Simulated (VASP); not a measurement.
# HfO2 (Fm-3m) in VASP: further runs

HfO2 is run at these levels: PBE, PBE0, HSE06; tasks: single point.

Everything below comes from runs of VASP 6.6.1. Logs are shortened: lines on timing, memory, paths and dates and some standing lists are left out, and cuts for length are marked.

### Step 1. The cell of the first run

It takes space group Fm-3m (No. 225, cubic). Conventional cell: a = 5.115 Å, b = 5.115 Å, c = 5.115 Å, α = 90.00°, β = 90.00°, γ = 90.00°. Hf (site symmetry m-3m) has 8 O at 2.21 Å within 2.9 Å. O (site symmetry -43m) has 4 Hf at 2.21 Å and 6 O at 2.56 Å within 2.9 Å.

### Step 2. Single point, PBE

Input file INCAR:

```
SYSTEM = HfO2
  ALGO = Normal
  EDIFF = 1E-6
  ENCUT = 600
  GGA = PE
  GGA_COMPAT = .FALSE.
  ISIF = 2
  ISMEAR = 0
  LASPH = .TRUE.
  LCHARG = .FALSE.
  LREAL = .FALSE.
  LWAVE = .FALSE.
  NBANDS = 18
  NELM = 120
  PREC = Accurate
  SIGMA = 0.01
```

Input file KPOINTS:

```
k-points
0
G
  4 4 4
  0 0 0
```

Input file POSCAR:

```
HfO2
1.0
    3.6168510000      0.0000000000      0.0000000000
    1.8084255000      3.1322848477      0.0000000000
    1.8084255000      1.0440949492      2.9531464752
Hf O
1 2
Direct
    0.0000000000      0.0000000000      0.0000000000
    0.2500000000      0.2500000000      0.2500000000
    0.7500000000      0.7500000000      0.7500000000
```

Potentials or basis: VASP PAW PBE potentials, release 64 (Hf_pv, O).

The run is started by

```
cat potpaw_PBE.64/Hf_pv/POTCAR potpaw_PBE.64/O/POTCAR > POTCAR
mpirun -np 1 vasp_std > vasp.out
```

OUTCAR:

```text
SYSTEM = HfO2
   EDIFF = 1E-6
   ENCUT = 600
   GGA = PE
   ISIF = 2
   ISMEAR = 0
   LASPH = .TRUE.
   LREAL = .FALSE.
   NELM = 120
   PREC = Accurate

 ion  position               nearest neighbor table
   1  0.000  0.000  0.000-   3 2.21   2 2.21   3 2.21   2 2.21   2 2.21   3 2.21   2 2.21   3 2.21

   2  0.250  0.250  0.250-   1 2.21   1 2.21   1 2.21   1 2.21
   3  0.750  0.750  0.750-   1 2.21   1 2.21   1 2.21   1 2.21

  LATTYP: Found a face centered cubic cell.
 ALAT       =     5.1149997373

  Lattice vectors:

 A1 = (   3.6168510000,   0.0000000000,   0.0000000000)
 A2 = (   1.8084255000,   3.1322848477,   0.0000000000)
 A3 = (   1.8084255000,   1.0440949492,   2.9531464752)

Analysis of symmetry for initial positions (statically):
=====================================================================
 Subroutine PRICEL returns:
 Original cell was already a primitive cell.

 Routine SETGRP: Setting up the symmetry group for a
 face centered cubic supercell.

 Subroutine GETGRP returns: Found 48 space group operations
 (whereof 48 operations were pure point group operations)
 out of a pool of 48 trial point group operations.

The static configuration has the point symmetry O_h .

Analysis of symmetry for dynamics (positions and initial velocities):
=====================================================================
 Subroutine PRICEL returns:
 Original cell was already a primitive cell.

 Routine SETGRP: Setting up the symmetry group for a
 face centered cubic supercell.

 Subroutine GETGRP returns: Found 48 space group operations
 (whereof 48 operations were pure point group operations)
 out of a pool of 48 trial point group operations.

The dynamic configuration has the point symmetry O_h .

 Subroutine INISYM returns: Found 48 space group operations
 (whereof 48 operations are pure point group operations),
 and found     1 'primitive' translations

----------------------------------------------------------------------------------------

                                     Primitive cell

  volume of cell :      33.4562

  direct lattice vectors                    reciprocal lattice vectors
     3.616851000  0.000000000  0.000000000     0.276483604 -0.159627883 -0.112873959
[... 66 lines left out ...]
   LNONCOLLINEAR =      F non collinear calculations
   LSORBIT =      F    spin-orbit coupling
   LASPH  =      T    aspherical Exc in radial PAW
   ENCUT  =  600.0 eV  44.10 Ry    6.64 a.u.   7.22  7.22  7.22*2*pi/ulx,y,z
   NELM   =    120;   NELMIN=  2; NELMDL= -5     # of ELM steps
   EDIFF  = 0.1E-05   stopping-criterion for ELM
   LREAL  =      F    real-space projection
   EDIFFG = 0.1E-04   stopping-criterion for IOM
   NSW    =      0    number of steps for IOM
   IBRION =     -1    ionic relax: 0-MD 1-quasi-New 2-CG
   NFREE  =      0    steps in history (QN), initial steepest desc. (CG)
   ISIF   =      2    stress and relaxation
   ISYM   =      2    0-nonsym 1-usesym 2-fastsym
   POTIM  = 0.5000    time-step for ionic-motion
   TEBEG  =    0.0;   TEEND  =   0.0 temperature during run
   PSTRESS=    0.0 pullay stress
   NELECT =      22.0000    total number of electrons
   NUPDOWN=      -1.0000    fix difference up-down
   EMIN   =  10.00;   EMAX   =-10.00  energy-range for DOS
   EFERMI =   0.00;   METHOD = LEGACY
   ISMEAR =     0;   SIGMA  =   0.01  broadening in eV -4-tet -1-fermi 0-gaus
   EFERMI_NEDOS =   21; number of points for ismear=-14 and -15
   IALGO  =     38    algorithm
   IMIX   =      4    mixing-type and parameters
     AMIX     =   0.40;   BMIX     =  1.00
     AMIX_MAG =   1.60;   BMIX_MAG =  1.00
  volume/ion in A,a.u.               =      11.15        75.26
  Fermi-wavevector in a.u.,A,eV,Ry     =   1.423607  2.690227 27.574340  2.026657
  Thomas-Fermi vector in A             =   2.544187
   LORBIT       =      0    0 simple, 1 ext, 2 COOP (PROOUT), +10 PAW based schemes
   GGA     = PE    functional components
   LHFCALC =     F    Hartree Fock is set to
   AEXX    =    0.0000 exact exchange contribution
   IVDW    =     0    specifies the selected vdW correction
   LEPSILON=     F    determine dielectric tensor
   LRPA    =     F    only Hartree local field effects (RPA)
 non-spin polarized calculation
 Gauss-broadening in eV      SIGMA  =   0.01
  energy-cutoff  :      600.00
  volume of cell :       33.46
 maximum number of plane-waves:      1139
 NGX is ok and might be reduce to    30
   NGX = 15   NGY = 15   NGZ = 15

 number of electron      21.9999993 magnetization

 Free energy of the ion-electron system (eV)
  ---------------------------------------------------
  ext. energy  EPLUGINS =         0.00000000
  ---------------------------------------------------
  free energy    TOTEN  =       -30.23793841 eV

  energy without entropy =      -30.23793841  energy(sigma->0) =      -30.23793841

 E-fermi :   4.1166     XC(G=0): -11.6970

 val. band max:        4.0529931019   @ k =   0.5000   0.5000   0.0000
 cond. band min:       7.7833505323   @ k =   0.5000   0.5000   0.0000
 fundamental gap:      3.7303574304
 Fermi energy:         4.1166385784

 k-point     1 :       0.0000    0.0000    0.0000
  band No.  band energies     occupation
      1     -25.7574      2.00000
      2     -25.7574      2.00000
      3     -25.7574      2.00000
      4     -14.5146      2.00000
      5     -11.6139      2.00000
      6      -1.1287      2.00000
[... 145 lines left out ...]
      5     -12.6568      2.00000
      6      -1.1216      2.00000
[... 10 lines left out ...]
     17      16.7609      0.00000
     18      17.3051      0.00000

------------------------ aborting loop because EDIFF is reached ----------------------------------------

  FORCE on cell =-STRESS in cart. coord.  units (eV):
  Direction    XX          YY          ZZ          XY          YZ          ZX
  --------------------------------------------------------------------------------------
  -------------------------------------------------------------------------------------
  Total       -1.3002239     -1.3002239     -1.3002239      0.0000000      0.0000000      0.0000000
  in kB      -62.2661293    -62.2661293    -62.2661293      0.0000000      0.0000000      0.0000000
  external PRESSURE =     -62.2661293 kB  Pullay stress =       0.0000000 kB

 VOLUME and BASIS-vectors are now :
 -----------------------------------------------------------------------------
  energy-cutoff  :      600.00
  volume of cell :       33.46
      direct lattice vectors                 reciprocal lattice vectors
     3.616851000  0.000000000  0.000000000     0.276483604 -0.159627883 -0.112873959
     1.808425500  3.132284848  0.000000000     0.000000000  0.319255767 -0.112873959
     1.808425500  1.044094949  2.953146475     0.000000000  0.000000000  0.338621876

 POSITION                                       TOTAL-FORCE (eV/Angst)
 -----------------------------------------------------------------------------------
      0.00000      0.00000      0.00000        -0.000000      0.000000     -0.000000
      1.80843      1.04409      0.73829         0.000000      0.000000     -0.000000
      5.42528      3.13228      2.21486        -0.000000     -0.000000      0.000000
 -----------------------------------------------------------------------------------
    total drift:                               -0.000000      0.000000     -0.000000

  FREE ENERGIE OF THE ION-ELECTRON SYSTEM (eV)
  ---------------------------------------------------
  free  energy   TOTEN  =       -30.2379384068 eV

  energy  without entropy=      -30.2379384068  energy(sigma->0) =      -30.23793841
```

OSZICAR:

```text
N       E                     dE             d eps       ncg     rms          rms(c)
DAV:   1     0.104618510207E+03    0.10462E+03   -0.13568E+04   288   0.135E+03
DAV:   2    -0.310996448440E+02   -0.13572E+03   -0.13123E+03   356   0.309E+02
DAV:   3    -0.360362845826E+02   -0.49366E+01   -0.49223E+01   330   0.505E+01
DAV:   4    -0.360649065512E+02   -0.28622E-01   -0.28615E-01   352   0.441E+00
DAV:   5    -0.360651109198E+02   -0.20437E-03   -0.20437E-03   330   0.352E-01    0.453E+01
DAV:   6    -0.303925659076E+02    0.56725E+01   -0.20799E+01   288   0.322E+01    0.402E+01
DAV:   7    -0.302813725473E+02    0.11119E+00   -0.66569E-01   324   0.682E+00    0.285E+01
DAV:   8    -0.302625583307E+02    0.18814E-01   -0.33480E-01   308   0.526E+00    0.960E+00
DAV:   9    -0.302375002556E+02    0.25058E-01   -0.67866E-02   298   0.227E+00    0.272E+00
DAV:  10    -0.302379038863E+02   -0.40363E-03   -0.33333E-03   314   0.439E-01    0.101E-01
DAV:  11    -0.302379207577E+02   -0.16871E-04   -0.18861E-04   324   0.112E-01    0.226E-01
DAV:  12    -0.302379375903E+02   -0.16833E-04   -0.47072E-05   312   0.458E-02    0.309E-02
DAV:  13    -0.302379384068E+02   -0.81642E-06   -0.15917E-06   290   0.961E-03
   1 F= -.30237938E+02 E0= -.30237938E+02  d E =-.676390E-21
```

Run time: 7.4 s. Hardware: 1 thread of AMD EPYC 7R13 (Zen 3), shared host; peak memory 0.14 GiB.

Results:

```yaml
Free_energy: -30.2379 eV
Pressure: -6.2 GPa
Band_gap_on_the_k_mesh: 3.73 eV
```

Caveat: the k points lie up to 0.53 Å⁻¹ apart; spin-orbit coupling is left out, which moves the levels of the heavy elements.

### Step 3. Single point, PBE0

POSCAR is that of step 2.

Input file INCAR.step1:

```
SYSTEM = HfO2
PREC = Accurate
ENCUT = 520
EDIFF = 1E-5
ISMEAR = 0
SIGMA = 0.01
LREAL = .FALSE.
LASPH = .TRUE.
NELM = 120
ALGO = Normal
ISIF = 2
LWAVE = .TRUE.
NBANDS = 18
GGA = PE
GGA_COMPAT = .FALSE.
```

Input file INCAR.step2:

```
SYSTEM = HfO2
PREC = Accurate
ENCUT = 520
EDIFF = 1E-6
ISMEAR = 0
SIGMA = 0.01
LREAL = .FALSE.
LASPH = .TRUE.
NELM = 120
ALGO = Normal
ISIF = 2
LWAVE = .FALSE.
LCHARG = .TRUE.
GGA = PE
LHFCALC = .TRUE.
AEXX = 0.25
PRECFOCK = Normal
LELF = .TRUE.
LVHAR = .TRUE.
NBANDS = 18
ISTART = 1
GGA_COMPAT = .FALSE.
```

Input file KPOINTS:

```
regular mesh
0
G
  4 4 4
  0 0 0
```

Potentials or basis: VASP PAW PBE potentials, release 64 (Hf_pv, O).

The run is started by

```
cat potpaw_PBE.64/Hf_pv/POTCAR potpaw_PBE.64/O/POTCAR > POTCAR
cp INCAR.step1 INCAR
mpirun -np 1 vasp_std > vasp.out
cp INCAR.step2 INCAR
mpirun -np 1 vasp_std > vasp.out
```

It took 11 min on 1 thread of AMD EPYC 7R13 (Zen 3), shared host; peak memory 0.15 GiB.

Results (log left out):

* Free energy: -38.3753 eV
* Pressure: -13.4 GPa
* Band gap on the k mesh: 6.04 eV

Levels at points of the mesh, in eV from the valence-band top:
```tsv
k point	band 7	band 8	band 9	band 10	band 11	band 12	band 13	band 14	band 15	band 16
(0.00, 0.00, 0.00)	-5.63	-5.63	-0.66	-0.66	-0.66	6.17	6.17	7.93	12.82	12.82
(0.50, 0.00, 0.00)	-4.51	-3.28	-2.91	-1.99	-1.99	6.92	6.92	9.19	11.34	11.75
(0.50, 0.50, 0.00)	-3.74	-3.74	-1.61	-1.61	0.00	6.04	7.89	8.82	10.43	10.43
```

Caveat: the k points lie up to 0.53 Å⁻¹ apart; the PAW data sets were made with another functional, which shifts forces and pressure a little; spin-orbit coupling is left out, which moves the levels of the heavy elements. A k mesh can miss the band edges.

### Step 4. Single point, HSE06

POSCAR is that of step 3.

Input file INCAR.step1:

```
SYSTEM = HfO2
PREC = Accurate
ENCUT = 520
EDIFF = 1E-5
ISMEAR = 0
SIGMA = 0.01
LREAL = .False.
LASPH = .True.
NELM = 120
ALGO = Normal
ISIF = 2
LWAVE = .True.
NBANDS = 18
GGA = PE
GGA_COMPAT = .False.
```

Input file INCAR.step2:

```
SYSTEM = HfO2
PREC = Accurate
ENCUT = 520
EDIFF = 1E-6
ISMEAR = 0
SIGMA = 0.01
LREAL = .False.
LASPH = .True.
NELM = 120
ALGO = Normal
ISIF = 2
LWAVE = .False.
LCHARG = .True.
GGA = PE
LHFCALC = .True.
HFSCREEN = 0.2079
PRECFOCK = Normal
LELF = .True.
LVHAR = .True.
NBANDS = 18
ISTART = 1
GGA_COMPAT = .False.
```

Input file KPOINTS:

```
Automatic mesh
0
Gamma
  4 4 4
  0 0 0
```

The run is started by

```
cat potpaw_PBE.64/Hf_pv/POTCAR potpaw_PBE.64/O/POTCAR > POTCAR
cp INCAR.step1 INCAR
mpirun -np 1 vasp_std > vasp.out
cp INCAR.step2 INCAR
mpirun -np 1 vasp_std > vasp.out
```

Wall time 11 min (1 thread of AMD EPYC 7R13 (Zen 3), shared host); peak memory 0.24 GiB.

Results (log left out):

* Free energy: -36.1978 eV
* Pressure: -13.3 GPa
* Band gap on the k mesh: 5.26 eV

Levels at points of the mesh, in eV from the valence-band top:
```tsv
k point	band 7	band 8	band 9	band 10	band 11	band 12	band 13	band 14	band 15	band 16
(0.00, 0.00, 0.00)	-5.61	-5.61	-0.66	-0.66	-0.66	5.39	5.39	7.18	12.01	12.01
(0.50, 0.00, 0.00)	-4.49	-3.26	-2.89	-1.99	-1.99	6.13	6.13	8.39	10.59	10.94
(0.50, 0.50, 0.00)	-3.73	-3.73	-1.60	-1.60	0.00	5.26	7.10	8.03	9.63	9.63
```

Caveat: the k points lie up to 0.53 Å⁻¹ apart; the PAW data sets were made with another functional, which shifts forces and pressure a little; spin-orbit coupling is left out, which moves the levels of the heavy elements. A k mesh can miss the band edges.

### Step 5. The runs side by side

| level | cutoff (eV) | grid for exact exchange (PRECFOCK) | share of exact exchange | screening parameter | gap on the mesh (eV) | pressure (GPa) |
| --- | --- | --- | --- | --- | --- | --- |
| PBE | 600 | - | - | - | 3.73 | -6.2 |
| PBE0 | 520 | Normal | 0.25 | - | 6.04 | -13.4 |
| HSE06 | 520 | Normal | 0.25 | 0.2079 1/Å | 5.26 | -13.3 |

Alike in all rows: task single point; potentials or basis VASP PAW PBE potentials, release 64 (Hf_pv, O); no spin polarisation; cell as given; k mesh 4 × 4 × 4; smearing gaussian 0.01 eV.

Caveats: all runs use coarse meshes; spin-orbit coupling is left out, which moves the levels of the heavy elements; the PAW data sets were made with another functional, which shifts forces and pressure a little (at least some runs).

Total energies depend on the potentials used, so only differences within one code and one set of settings carry meaning.
